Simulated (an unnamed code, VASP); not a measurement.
## AlAs: VASP beside the unnamed code

INCAR

```
SYSTEM = AlAs
  ALGO = Normal
  EDIFF = 1E-6
  ENCUT = 500
  GGA = CA
  GGA_COMPAT = .FALSE.
  ISIF = 2
  ISMEAR = 0
  LASPH = .TRUE.
  LCHARG = .FALSE.
  LREAL = .FALSE.
  LWAVE = .FALSE.
  NBANDS = 11
  NELM = 120
  PREC = Accurate
  SIGMA = 0.05
```

The input KPOINTS:

```
k-points
0
G
  8 8 8
  0 0 0
```

The input POSCAR:

```
AlAs
1.0
    0.0000000000      2.7674356171      2.7674356171
    2.7674356171      0.0000000000      2.7674356171
    2.7674356171      2.7674356171      0.0000000000
Al As
1 1
Direct
    0.0049210558     -0.0049210558     -0.0049210558
    0.7482277786      0.7517722214      0.7517722214
```

Input for the unnamed code:

```yaml
crystal:
  lattice:
    - [0.0, 2.7674356171, 2.7674356171]
    - [2.7674356171, 0.0, 2.7674356171]
    - [2.7674356171, 2.7674356171, 0.0]
  atoms:
    - { symbol: Al, position: [0.0049210558, -0.0049210558, -0.0049210558] }
    - { symbol: As, position: [0.7482277786, 0.7517722214, 0.7517722214] }
basis:
  ecutwfc: 420
kpoints:
  mp_grid: { grid: [8, 8, 8] }
hamiltonian:
  xc: lda
  pseudopotentials: { kind: paw, paw: { folder: soft_1 } }
scf:
  occupations: { method: gaussian, width: 0.05 }
output:
  forces: true
  stress: true
  eigenvalues: true
```

Change from the starting cell: mode 4 frozen in at -0.028 Å, equal normal strain along x, y and z -0.0167.

Alike in both runs: task single point; functional LDA; k mesh 8 × 8 × 8; occupations gaussian, width 0.05 eV; no spin polarisation.

|  | VASP | unnamed code |
| --- | --- | --- |
| version | VASP 6.6.1 | unnamed code |
| potentials or method | VASP PAW LDA potentials, release 64 (Al, As), cutoff 500 eV | scalar-relativistic, plane waves, PAW |
| valence electrons in the cell | 8 | 18 |

|  | VASP | unnamed code | unnamed code less VASP |
| --- | --- | --- | --- |
| gap on the k mesh at the Fermi level (eV) | 1.11 | 1.13 | +0.017 |
| least direct gap on the mesh (eV) | 2.32 | 2.29 | -0.036 |
| pressure (GPa) | 4.7 | 4.3 | -0.45 |
| traceless stress, the component that is largest in VASP (GPa) | 1.45 | 1.41 | -0.041 |
| rms of the force components (eV/Å) | 0.228 | 0.225 | -0.0033 |

LDA's correlation is that of Perdew and Zunger in VASP and of Perdew and Wang (1992) in the unnamed code. Atom by atom the forces differ by 0.003 eV/Å (rms over components). VASP's potentials hold 8 valence electrons a cell and the unnamed code's 18, so a difference there can come from the potentials and not from the codes.

Cost of the runs:

|  | VASP | unnamed code |
| --- | --- | --- |
| wall time | not given | 10 s |
| run on | 1 core | 1 thread |
| processor | Intel Xeon Platinum 8259CL (Skylake/Cascade Lake) | Arm Neoverse N1 |
| launch command | `mpirun -np 1 vasp_std > vasp.out` | `dft run input.yaml --threads 1 --pin off --max-ram 2048MiB --backend cpu --events-out ev --progress --plain --runs-dir out` |

Each time is that of a single run on a host shared with other jobs, which can slow it. A time includes anything else that the run computed. The unnamed code was a development build. These times show the scale of the cost.
